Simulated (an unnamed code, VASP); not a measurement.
## Two plane-wave programs on CdIn2O4

INCAR

```
  ALGO = Normal
  EDIFF = 1E-6
  ENCUT = 600
  GGA = PE
  GGA_COMPAT = False
  ISIF = 2
  ISMEAR = 0
  ISPIN = 2
  LASPH = True
  LCHARG = False
  LORBIT = 11
  LREAL = False
  LWAVE = False
  MAGMOM = 0 0 0 1 1 1 1
  NBANDS = 44
  NELM = 200
  PREC = Accurate
  SIGMA = 0.1
```

Contents of KPOINTS:

```
k-points
0
Gamma
  6 6 6
```

POSCAR

```
CdIn2O4
1.0
    1.8244350463      1.0533380651      9.0958267330
   -1.8244350463      1.0533380651      9.0958267330
    0.0000000000     -2.1066761302      9.0958267330
Cd In O
1 2 4
Direct
    0.0000000000      0.0000000000      0.0000000000
    0.2188039793      0.2188039793      0.2188039793
    0.7811960207      0.7811960207      0.7811960207
    0.2927281497      0.2927281497      0.2927281497
    0.8664929404      0.8664929404      0.8664929404
    0.7072718503      0.7072718503      0.7072718503
    0.1335070596      0.1335070596      0.1335070596
```

Input for the unnamed code:

```yaml
crystal:
  lattice:
    - [1.8244350463, 1.0533380651, 9.095826733]
    - [-1.8244350463, 1.0533380651, 9.095826733]
    - [0.0, -2.1066761302, 9.095826733]
  atoms:
    - { symbol: Cd, position: [0.0, 0.0, 0.0] }
    - { symbol: In, position: [0.2188039793, 0.2188039793, 0.2188039793] }
    - { symbol: In, position: [0.7811960207, 0.7811960207, 0.7811960207] }
    - { symbol: O, position: [0.2927281497, 0.2927281497, 0.2927281497], spin: 1.0 }
    - { symbol: O, position: [0.8664929404, 0.8664929404, 0.8664929404], spin: 1.0 }
    - { symbol: O, position: [0.7072718503, 0.7072718503, 0.7072718503], spin: 1.0 }
    - { symbol: O, position: [0.1335070596, 0.1335070596, 0.1335070596], spin: 1.0 }
basis:
  ecutwfc: 420
kpoints:
  mp_grid: { grid: [6, 6, 6] }
hamiltonian:
  xc: pbe
scf:
  occupations: { method: gaussian, width: 0.1 }
  lower_state_search: "off"
output:
  forces: true
  stress: true
  eigenvalues: true
  populations: true
magnetization:
  spin_polarized: true
```

Alike in both runs: task single point; functional PBE; k mesh 6 × 6 × 6; occupations gaussian, width 0.1 eV; collinear spin.

|  | VASP | unnamed code |
| --- | --- | --- |
| version | VASP 6.6.1 | unnamed code |
| potentials or method | VASP PAW PBE potentials, release 64 (Cd, In_d, O), cutoff 600 eV | scalar-relativistic, plane waves, PAW |
| valence electrons in the cell | 62 | 70 |

```csv
,VASP,unnamed code,unnamed code less VASP
gap on the k mesh at the Fermi level (eV),none,none,-
pressure (GPa),0.6,0.2,-0.42
rms of the force components (eV/Å),0.019,0.020,+0.0014
net moment per atom (μB),0.00,0.00,0.000
```

Atom by atom the forces differ by 0.016 eV/Å (rms over components). A gap of «none» marks a metal or a gap that the smearing closes. VASP's potentials hold 62 valence electrons a cell and the unnamed code's 70, so a difference there can come from the potentials and not from the codes. The unnamed code's warnings: filled band counts differ across k points, seeded moment not kept.

Cost of the runs:

- unnamed code: 17 s of wall time on 1 thread of an Intel Xeon 6975P-C (Granite Rapids), started by `dft run input.yaml --threads 1 --pin off --max-ram 2560MiB --backend cpu --events-out ev --progress --plain --runs-dir out`.

Each time is that of a single run on a host shared with other jobs, which can slow it. A run may also have computed things that aren't shown. The unnamed code was a development build.
